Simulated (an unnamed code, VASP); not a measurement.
**One calculation of Hf2SnC, two programs**

```xyz
8
Lattice="3.2820 0.0000 0.0000 -1.6410 2.8423 0.0000 0.0000 0.0000 14.1935" Properties=species:S:1:pos:R:3 pbc="T T T"
Hf    0.0000    1.8948    1.2092
Hf    1.6410    0.9474    8.3059
Hf    1.6410    0.9474   12.9843
Hf    0.0000    1.8948    5.8875
Sn    0.0000    1.8948   10.6451
Sn    1.6410    0.9474    3.5484
C     0.0000    0.0000    0.0000
C     0.0000    0.0000    7.0967
```

Alike in both runs: functional LDA; k mesh 12 × 12 × 4; occupations gaussian, width 0.1 eV; no spin polarisation.

The unnamed code relaxed the structure, and its values are those at the end. VASP's run is a single point on that final structure, the one shown.

|  | VASP | unnamed code |
| --- | --- | --- |
| version | VASP 6.6.1 | unnamed code |
| potentials or method | VASP PAW LDA potentials, release 64 (Hf_pv, Sn_d, C) | scalar-relativistic, plane waves, PAW |
| plane-wave cutoff (eV) | 520 | 420 |
| valence electrons in the cell | 76 | 140 |

The unnamed code gave:

```
gap on the k mesh at the Fermi level (eV) : none
pressure (GPa)                            : 0.0
rms of the force components (eV/Å)        : 0.000
```

Problem. Which values does VASP return?

Solution. gap on the k mesh at the Fermi level (eV): none; pressure (GPa): 0.3; rms of the force components (eV/Å): 0.011.

LDA's correlation is that of Perdew and Zunger in VASP and of Perdew and Wang (1992) in the unnamed code. A gap of «none» marks a metal or a gap that the smearing closes. VASP's potentials hold 76 valence electrons a cell and the unnamed code's 140, so a difference there can come from the potentials and not from the codes.

Spin-orbit coupling is off throughout.

Time and hardware:

|  | unnamed code | VASP |
| --- | --- | --- |
| wall time | 139 s | not given |
| run on | 2 threads | 1 core |
| processor | Arm Neoverse V1 | Intel Xeon Platinum 8259CL (Skylake/Cascade Lake) |
| launch command | `dft run input.yaml --threads 2 --pin off --max-ram 5120MiB --backend cpu --events-out ev --progress --plain --runs-dir out` | `mpirun -np 1 vasp_std > vasp.out` |

Each time is that of a single run on a host shared with other jobs, which can slow it. The unnamed code's time covers its whole relaxation, of 6 steps. The unnamed code was a development build.
